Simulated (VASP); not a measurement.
Runs of VASP 6.6.1 on Ni2O3. The structure is that of space group Pn-3m (No. 224), or close to it. The cells are those of the table. 

```tsv
cell	gap on the mesh (eV)	pressure (GPa)
a = 4.485 Å, 10 atoms	none	(b)
a = 4.579 Å, 10 atoms	none	(a)
a = 4.609 Å, 10 atoms	none	-3.5
a = 4.548 Å, 10 atoms	none	4.7
a = 4.517 Å, 10 atoms	none	9.4
```

Alike in all rows: task single point; level PBE; potentials or basis VASP PAW PBE potentials, release 64 (Ni, O); no spin polarisation; k mesh 8 × 8 × 8; cutoff (eV) 520; smearing fermi-dirac 0.0612256 eV.

Task: Estimate the missing entries.

Result: (a) 0.4; (b) 14.9.

Caveats: the run has no spin polarisation; semilocal functionals often make such compounds metallic where correlation or magnetic order opens a gap, which also shifts bond lengths.

A gap of «none» marks levels without a gap at the run's occupations.

Run times: 5 timed runs behind this (PBE single point; inputs of 10 atoms) took 2.5 to 4 min of wall time each (median 3.1 min), on one MPI rank of Intel Xeon Platinum 8488C (Sapphire Rapids). The hosts were shared, so the times are rough.
